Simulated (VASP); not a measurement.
**Al: single point with r2SCAN+D3(BJ)**

Crystal: Al.

```
CELL_PARAMETERS angstrom
2.17213 0.00000 0.00000
-1.08607 1.88112 0.00000
0.00000 0.00000 3.51315
ATOMIC_POSITIONS crystal
Al 0.33333 0.66667 0.25000
Al 0.66667 0.33333 0.75000
```

This isn't the form of Al at room conditions, which is fcc.

```yaml
Program: VASP 6.6.1
Task: single point
Functional: r2SCAN
Dispersion: D3(BJ)
Potentials_or_basis: VASP PAW PBE potentials, release 64 (Al)
Cutoff: 550 eV
k_mesh: 15 × 15 × 8
Occupations: fermi-dirac, width 0.08 eV
Spin: no spin polarisation
```

```yaml
Pressure: 348.5 GPa
Band_gap_on_the_k_mesh: zero (bands 3 and 4 overlap by 10.98 eV)
Dispersion_energy_per_atom: -0.369 eV
```

Stress tensor (GPa, compression positive):
```
348.82   0.00   0.00
  0.00 348.82   0.00
  0.00   0.00 347.78
```

Levels at points of the mesh, in eV from the Fermi level:
| k point | band 1 | band 2 | band 3 | band 4 | band 5 | band 6 | band 7 | band 8 |
| --- | --- | --- | --- | --- | --- | --- | --- | --- |
| (0.00, 0.00, 0.00) | -18.55 | -8.17 | -5.62 | 17.10 | 17.10 | 18.55 | 19.64 | 19.64 |
| (0.00, 0.00, 0.50) | -15.50 | -15.50 | 6.16 | 6.16 | 18.13 | 18.13 | 18.13 | 18.13 |

It took 61 s on 1 thread of Intel Xeon 8481C, with other jobs on the host, peak memory 0.15 GiB.

Caveat: three body term missing; the cell stands under pressure; the PAW data sets were made with another functional, which shifts forces and pressure a little.
